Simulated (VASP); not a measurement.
# Lu (Im-3m) in VASP: a series of runs

Lu is run at these levels: r2SCAN; tasks: relaxation of cell and atoms, single point.

Program: VASP 6.6.1. These are calculated values, not measurements. Logs are shortened: lines on timing, memory, paths and dates and some standing lists are left out, and cuts for length are marked.

## Step 1: The cell of the first run

It takes space group Im-3m (No. 229, cubic). The conventional cell has a = 3.890 Å, b = 3.890 Å, c = 3.890 Å, α = 90.00°, β = 90.00°, γ = 90.00°. Lu (site symmetry m-3m) has 14 Lu at 3.37 to 3.89 Å within 4.4 Å.

This isn't the form of Lu at room conditions, which is hcp.

## Step 2: Relaxation of cell and atoms, r2SCAN, target pressure 5 GPa, at which the enthalpy is minimised

Input file POSCAR:

```
Lu
1.0
   -1.9450000000      1.9450000000      1.9450000000
    1.9450000000     -1.9450000000      1.9450000000
    1.9450000000      1.9450000000     -1.9450000000
Lu
1
Direct
    0.0000000000      0.0000000000      0.0000000000
```

Input file INCAR.step1:

```
SYSTEM = Lu
ALGO     = Normal         ! electronic algorithm
EDIFF    = 1E-5           ! SCF threshold, eV
EDIFFG   = -0.005         ! ionic threshold
ENCUT    = 660            ! plane-wave cutoff, eV
GGA      = PE             ! functional
GGA_COMPAT= .FALSE.      
IBRION   = 2              ! ionic algorithm
ISIF     = 3              ! what is computed and relaxed
ISMEAR   = 1              ! smearing method
LASPH    = .TRUE.         ! aspherical terms in the spheres
LCHARG   = .FALSE.        ! write CHGCAR
LREAL    = .FALSE.        ! projectors in reciprocal space
LWAVE    = .TRUE.         ! write WAVECAR
NELM     = 120            ! most SCF steps
NELMIN   = 4            
NSW      = 100            ! ionic steps
PREC     = Accurate       ! precision mode
SIGMA    = 0.05           ! smearing width, eV
```

Input file INCAR.step2:

```
SYSTEM = Lu
ALGO     = Normal         ! electronic algorithm
EDIFF    = 1E-7           ! SCF threshold, eV
EDIFFG   = -0.02          ! ionic threshold
ENCUT    = 660            ! plane-wave cutoff, eV
GGA_COMPAT= .FALSE.      
IBRION   = 2              ! ionic algorithm
ISIF     = 3              ! what is computed and relaxed
ISMEAR   = 1              ! smearing method
ISTART   = 1            
LASPH    = .TRUE.         ! aspherical terms in the spheres
LCHARG   = .FALSE.        ! write CHGCAR
LMIXTAU  = .TRUE.       
LREAL    = .FALSE.        ! projectors in reciprocal space
LWAVE    = .FALSE.        ! write WAVECAR
METAGGA  = R2SCAN         ! meta-GGA
NELM     = 120            ! most SCF steps
NELMIN   = 4            
NSW      = 80             ! ionic steps
PREC     = Accurate       ! precision mode
PSTRESS  = 50.0         
SIGMA    = 0.05           ! smearing width, eV
```

Input file KPOINTS:

```
k-points
0
G
  8 8 8
  0 0 0
```

Potentials or basis: VASP PAW PBE potentials, release 64 (Lu).

Command:

```bash
cat potpaw_PBE.64/Lu/POTCAR > POTCAR
cp INCAR.step1 INCAR
mpirun -np 1 vasp_std > vasp.out
cp INCAR.step2 INCAR
mpirun -np 1 vasp_std > vasp.out
```

OUTCAR:

```text
SYSTEM = Lu
   EDIFF = 1E-7
   EDIFFG = -0.02
   ENCUT = 660
   IBRION = 2
   ISIF = 3
   ISMEAR = 1
   ISTART = 1
   LASPH = .TRUE.
   LREAL = .FALSE.
   METAGGA = R2SCAN
   NELM = 120
   NELMIN = 4
   NSW = 80
   PREC = Accurate
   PSTRESS = 50.0

 ion  position               nearest neighbor table
   1  0.000  0.000  0.000-

  LATTYP: Found a body centered cubic cell.
 ALAT       =     3.8900000000

  Lattice vectors:

 A1 = (  -1.9450000000,   1.9450000000,   1.9450000000)
 A2 = (   1.9450000000,  -1.9450000000,   1.9450000000)
 A3 = (   1.9450000000,   1.9450000000,  -1.9450000000)

Analysis of symmetry for initial positions (statically):
=====================================================================
 Subroutine PRICEL returns:
 Original cell was already a primitive cell.

 Routine SETGRP: Setting up the symmetry group for a
 body centered cubic supercell.

 Subroutine GETGRP returns: Found 48 space group operations
 (whereof 48 operations were pure point group operations)
 out of a pool of 48 trial point group operations.

The static configuration has the point symmetry O_h .

Analysis of symmetry for dynamics (positions and initial velocities):
=====================================================================
 Subroutine PRICEL returns:
 Original cell was already a primitive cell.

 Routine SETGRP: Setting up the symmetry group for a
 body centered cubic supercell.

 Subroutine GETGRP returns: Found 48 space group operations
 (whereof 48 operations were pure point group operations)
 out of a pool of 48 trial point group operations.

The dynamic configuration has the point symmetry O_h .

 Subroutine INISYM returns: Found 48 space group operations
 (whereof 48 operations are pure point group operations),
 and found     1 'primitive' translations

----------------------------------------------------------------------------------------

                                     Primitive cell

  volume of cell :      29.4319

  direct lattice vectors                    reciprocal lattice vectors
    -1.945000000  1.945000000  1.945000000     0.000000000  0.257069409  0.257069409
     1.945000000 -1.945000000  1.945000000     0.257069409  0.000000000  0.257069409
     1.945000000  1.945000000 -1.945000000     0.257069409  0.257069409  0.000000000

  length of vectors
     3.368838821  3.368838821  3.368838821     0.363551044  0.363551044  0.363551044

  position of ions in fractional coordinates (direct lattice)
     0.000000000  0.000000000  0.000000000

  ion indices of the primitive-cell ions
   primitive index   ion index
                 1           1

----------------------------------------------------------------------------------------

 KPOINTS: k-points

Automatic generation of k-mesh.
 Grid dimensions read from file:
 generate k-points for:    8    8    8

 Generating k-lattice:

  Cartesian coordinates                     Fractional coordinates (reciprocal lattice)
     0.000000000  0.032133676  0.032133676     0.125000000  0.000000000  0.000000000
     0.032133676  0.000000000  0.032133676     0.000000000  0.125000000  0.000000000
     0.032133676  0.032133676  0.000000000     0.000000000  0.000000000  0.125000000

  Length of vectors
     0.045443881  0.045443881  0.045443881

  Shift w.r.t. Gamma in fractional coordinates (k-lattice)
     0.000000000  0.000000000  0.000000000

 Subroutine IBZKPT returns following result:
 ===========================================

 Found     29 irreducible k-points:

 Following reciprocal coordinates:
            Coordinates               Weight
  0.000000  0.000000  0.000000      1.000000
  0.125000  0.000000  0.000000     12.000000
  0.250000  0.000000  0.000000     12.000000
  0.375000  0.000000  0.000000     12.000000
  0.500000  0.000000  0.000000      6.000000
  0.125000  0.125000  0.000000     24.000000
[... 16 lines left out ...]
 -0.250000  0.250000  0.250000      6.000000
 -0.375000  0.375000  0.250000     24.000000
 [... further k-points ...]
   k-points           NKPTS =     29   k-points in BZ     NKDIM =     29   number of bands    NBANDS=     16
   number of dos      NEDOS =    301   number of ions     NIONS =      1
   total plane-waves  NPLWV =  21952
   dimension x,y,z NGX =    28 NGY =   28 NGZ =   28
   dimension x,y,z NGXF=    56 NGYF=   56 NGZF=   56
   ions per type =               1
   NGX,Y,Z   is equivalent  to a cutoff of  13.82, 13.82, 13.82 a.u.
   NGXF,Y,Z  is equivalent  to a cutoff of  27.63, 27.63, 27.63 a.u.
 SYSTEM =  Lu
   PREC   = accura    normal or accurate (medium, high low for compatibility)
   ISTART =      1    job   : 0-new  1-cont  2-samecut
   ICHARG =      0    charge: 1-file 2-atom 10-const
   ISPIN  =      1    spin polarized calculation?
   LNONCOLLINEAR =      F non collinear calculations
   LSORBIT =      F    spin-orbit coupling
   LASPH  =      T    aspherical Exc in radial PAW
   ENCUT  =  660.0 eV  48.51 Ry    6.96 a.u.   7.06  7.06  7.06*2*pi/ulx,y,z
   NELM   =    120;   NELMIN=  4; NELMDL=  0     # of ELM steps
   EDIFF  = 0.1E-06   stopping-criterion for ELM
   LREAL  =      F    real-space projection
   EDIFFG = -.2E-01   stopping-criterion for IOM
   NSW    =     80    number of steps for IOM
   IBRION =      2    ionic relax: 0-MD 1-quasi-New 2-CG
   NFREE  =      1    steps in history (QN), initial steepest desc. (CG)
   ISIF   =      3    stress and relaxation
   ISYM   =      2    0-nonsym 1-usesym 2-fastsym
   POTIM  = 0.5000    time-step for ionic-motion
   TEBEG  =    0.0;   TEEND  =   0.0 temperature during run
   PSTRESS=   50.0 pullay stress
   NELECT =      25.0000    total number of electrons
   NUPDOWN=      -1.0000    fix difference up-down
   EMIN   =  10.00;   EMAX   =-10.00  energy-range for DOS
   EFERMI =   0.00;   METHOD = LEGACY
   ISMEAR =     1;   SIGMA  =   0.05  broadening in eV -4-tet -1-fermi 0-gaus
   EFERMI_NEDOS =   21; number of points for ismear=-14 and -15
   IALGO  =     38    algorithm
   IMIX   =      4    mixing-type and parameters
     AMIX     =   0.40;   BMIX     =  1.00
     AMIX_MAG =   1.60;   BMIX_MAG =  1.00
  volume/ion in A,a.u.               =      29.43       198.62
  Fermi-wavevector in a.u.,A,eV,Ry     =   1.550417  2.929864 32.705594  2.403793
  Thomas-Fermi vector in A             =   2.655083
   LORBIT       =      0    0 simple, 1 ext, 2 COOP (PROOUT), +10 PAW based schemes
   METAGGA = R2SCAN    functional components
   LHFCALC =     F    Hartree Fock is set to
   AEXX    =    0.0000 exact exchange contribution
   IVDW    =     0    specifies the selected vdW correction
   LEPSILON=     F    determine dielectric tensor
   LRPA    =     F    only Hartree local field effects (RPA)
 conjugate gradient relaxation of ions
 non-spin polarized calculation
 Methfessel and Paxton  Order N= 1 SIGMA  =   0.05
  energy-cutoff  :      660.00
  volume of cell :       29.43
 maximum number of plane-waves:      1157
   NGX = 15   NGY = 15   NGZ = 15

--------------------------------------- Ionic step        1  -------------------------------------------

 number of electron      24.9999992 magnetization

 Free energy of the ion-electron system (eV)
  ---------------------------------------------------
  ext. energy  EPLUGINS =         0.00000000
  ---------------------------------------------------
  free energy    TOTEN  =       -37.94433630 eV

  energy without entropy =      -37.94465255  energy(sigma->0) =      -37.94444172

------------------------ aborting loop because EDIFF is reached ----------------------------------------

  FORCE on cell =-STRESS in cart. coord.  units (eV):
  Direction    XX          YY          ZZ          XY          YZ          ZX
  --------------------------------------------------------------------------------------
  -------------------------------------------------------------------------------------
  Total        0.0662648      0.0662648      0.0662648     -0.0000000     -0.0000000      0.0000000
  in kB        3.6072348      3.6072348      3.6072348     -0.0000000     -0.0000000      0.0000000
  external PRESSURE =     -46.3927652 kB  Pullay stress =      50.0000000 kB

 VOLUME and BASIS-vectors are now :
 -----------------------------------------------------------------------------
  energy-cutoff  :      660.00
  volume of cell :       29.43
      direct lattice vectors                 reciprocal lattice vectors
    -1.945000000  1.945000000  1.945000000     0.000000000  0.257069409  0.257069409
     1.945000000 -1.945000000  1.945000000     0.257069409  0.000000000  0.257069409
     1.945000000  1.945000000 -1.945000000     0.257069409  0.257069409  0.000000000
[... 81 lines left out ...]
  FREE ENERGIE OF THE ION-ELECTRON SYSTEM (eV)
  ---------------------------------------------------
  free  energy   TOTEN  =       -37.9074571687 eV

  energy  without entropy=      -37.9070090010  energy(sigma->0) =      -37.90730778

  enthalpy is  TOTEN    =       -37.0594011003 eV   P V=        0.8480560684

--------------------------------------- Ionic step        4  -------------------------------------------

 number of electron      25.0000009 magnetization

 Free energy of the ion-electron system (eV)
  ---------------------------------------------------
  ext. energy  EPLUGINS =         0.00000000
  ---------------------------------------------------
  free energy    TOTEN  =       -37.90327086 eV

  energy without entropy =      -37.90291454  energy(sigma->0) =      -37.90315209

 E-fermi :   2.6864     XC(G=0): -11.9979

 val. band max:        2.6484231408   @ k =  -0.3750  -0.3750   0.1250
 cond. band min:       2.6881732796   @ k =   0.3750   0.2500   0.0000
 fundamental gap:      0.0397501388
 Fermi energy:         2.6863911644

 k-point     1 :       0.0000    0.0000    0.0000
  band No.  band energies     occupation
      1     -55.3093      2.00000
      2     -25.0169      2.00000
      3     -25.0169      2.00000
      4     -25.0169      2.00000
      5      -3.9941      2.00000
      6      -2.6073      2.00000
[... 8 lines left out ...]
     15       5.1857      0.00000
     16       7.5251      0.00000
[... 419 lines left out ...]
 k-point    24 :      -0.3750    0.3750    0.2500
  band No.  band energies     occupation
      1     -55.2497      2.00000
      2     -25.4942      2.00000
      3     -25.3099      2.00000
      4     -25.2520      2.00000
      5      -2.5822      2.00000
      6      -2.5687      2.00000
[... 8 lines left out ...]
     15       5.5012      0.00000
     16       7.9097      0.00000

 [... further k-points ...]
[... 5 lines left out ...]
  --------------------------------------------------------------------------------------
  -------------------------------------------------------------------------------------
  Total        0.8371707      0.8371707      0.8371707      0.0000000      0.0000000      0.0000000
  in kB       49.6039722     49.6039722     49.6039722      0.0000000      0.0000000      0.0000000
  external PRESSURE =      -0.3960278 kB  Pullay stress =      50.0000000 kB

 VOLUME and BASIS-vectors are now :
 -----------------------------------------------------------------------------
  energy-cutoff  :      660.00
  volume of cell :       27.04
      direct lattice vectors                 reciprocal lattice vectors
    -1.890816543  1.890816543  1.890816543     0.000000000  0.264436019  0.264436019
     1.890816543 -1.890816543  1.890816543     0.264436019  0.000000000  0.264436019
     1.890816543  1.890816543 -1.890816543     0.264436019  0.264436019  0.000000000

 POSITION                                       TOTAL-FORCE (eV/Angst)
 -----------------------------------------------------------------------------------
      0.00000      0.00000      3.78163        -0.000000      0.000000     -0.000000
 -----------------------------------------------------------------------------------
    total drift:                                0.000000     -0.000000      0.000000

  FREE ENERGIE OF THE ION-ELECTRON SYSTEM (eV)
  ---------------------------------------------------
  free  energy   TOTEN  =       -37.9032708639 eV

  energy  without entropy=      -37.9029145403  energy(sigma->0) =      -37.90315209

  enthalpy is  TOTEN    =       -37.0594163197 eV   P V=        0.8438545442

 reached required accuracy - stopping structural energy minimisation
```

Wall time 12 min (1 thread of Intel Xeon 6975P-C (Granite Rapids), shared host); peak memory 0.2 GiB.

Results:

| Item | Value |
| --- | --- |
| Free energy | -37.9033 eV |
| Relaxed volume | 27.04 Å³/atom |
| Relaxed cell | a = 3.275 Å, b = 3.275 Å, c = 3.275 Å, α = 109.47°, β = 109.47°, γ = 109.47° |
| Space group after relaxing (to 0.1 Å) | Im-3m (No. 229) |
| Energy change on relaxing (the run minimises the enthalpy) | +41.1 meV/atom |
| Ionic steps | 4 |
| Pressure after relaxing | 5.0 GPa |
| Band gap on the k mesh | zero (an odd number of electrons rules out a gap without spin polarisation) |

The path:
| step | energy change (eV) | largest force (eV/Å) | pressure (GPa) | volume (Å³) |
| --- | --- | --- | --- | --- |
| 1 | 0.0000 | 0.0000 | 0.36 | 29.43 |
| 2 | 0.0858 | 0.0000 | 7.90 | 25.95 |
| 3 | 0.0369 | 0.0000 | 4.66 | 27.17 |
| 4 | 0.0411 | 0.0000 | 4.96 | 27.04 |

Final structure:
```xyz
1
Lattice="-1.8908 1.8908 1.8908 1.8908 -1.8908 1.8908 1.8908 1.8908 -1.8908" Properties=species:S:1:pos:R:3 pbc="T T T"
Lu    0.0000    0.0000    3.7816
```

Levels at points of the mesh, in eV from the Fermi level:
| k point | band 8 | band 9 | band 10 | band 11 | band 12 | band 13 | band 14 | band 15 | band 16 |
| --- | --- | --- | --- | --- | --- | --- | --- | --- | --- |
| (0.00, 0.00, 0.00) | -5.29 | -5.18 | -5.18 | -5.18 | -5.15 | 2.50 | 2.50 | 2.50 | 4.84 |
| (0.50, 0.00, 0.00) | -5.21 | -5.19 | -5.19 | -5.17 | -2.77 | 0.45 | 0.52 | 4.73 | 5.74 |
| (0.50, 0.50, 0.50) | -5.24 | -5.17 | -5.17 | -5.17 | -1.94 | -1.94 | 6.54 | 6.54 | 6.54 |

Caveat: the cell is relaxed towards a set pressure, so the run minimises the enthalpy, not the energy; the PAW data sets were made with another functional, which shifts forces and pressure a little; spin-orbit coupling is left out, which moves the levels of the heavy elements.

## Step 3: Single point, r2SCAN

Input file POSCAR:

```
Lu
1.0
   -1.9462703208      1.9462703208      1.9462703208
    1.9462703208     -1.9462703208      1.9462703208
    1.9462703208      1.9462703208     -1.9462703208
Lu
1
Direct
    0.0000000000      0.0000000000      0.0000000000
```

Input file INCAR.step1:

```
  ALGO = Normal
  EDIFF = 1E-5
  ENCUT = 660
  GGA = PE
  GGA_COMPAT = False
  ISMEAR = 1
  LASPH = True
  LCHARG = False
  LREAL = False
  LWAVE = True
  NBANDS = 18
  NELM = 120
  PREC = Accurate
  SIGMA = 0.05
```

Input file INCAR.step2:

```
  ALGO = Normal
  EDIFF = 1E-6
  ENCUT = 660
  GGA_COMPAT = False
  ISIF = 2
  ISMEAR = 1
  ISTART = 1
  LASPH = True
  LCHARG = True
  LELF = True
  LMIXTAU = True
  LREAL = False
  LVHAR = True
  LWAVE = False
  METAGGA = R2SCAN
  NBANDS = 18
  NELM = 120
  PREC = Accurate
  SIGMA = 0.05
```

Input file KPOINTS:

```
k-points
0
Gamma
  8 8 8
```

Potentials or basis: VASP PAW PBE potentials, release 64 (Lu).

Command:

```bash
cat potpaw_PBE.64/Lu/POTCAR > POTCAR
cp INCAR.step1 INCAR
mpirun -np 1 vasp_std > vasp.out
cp INCAR.step2 INCAR
mpirun -np 1 vasp_std > vasp.out
```

It took 61 s on 1 thread of Intel Xeon Platinum 8488C (Sapphire Rapids), shared host; peak memory 0.19 GiB.

It converged, with:

```
Free energy            : -37.9445 eV
Pressure               : 0.3 GPa
Band gap on the k mesh : zero (an odd number of electrons rules out a gap without spin polarisation)
```

Levels at points of the mesh, in eV from the Fermi level:
```csv
k point,band 9,band 10,band 11,band 12,band 13,band 14,band 15,band 16
"(0.00, 0.00, 0.00)",-5.31,-5.31,-5.31,-5.29,2.44,2.44,2.44,4.59
"(0.50, 0.00, 0.00)",-5.32,-5.32,-5.30,-2.55,0.30,0.58,4.44,5.38
"(0.50, 0.50, 0.50)",-5.31,-5.31,-5.31,-1.60,-1.60,5.95,5.95,5.95
```

Caveat: the PAW data sets were made with another functional, which shifts forces and pressure a little; spin-orbit coupling is left out, which moves the levels of the heavy elements.

[end of part 1 of 2]

The gap in the log of VASP goes by the Fermi energy; the results here count the filled bands.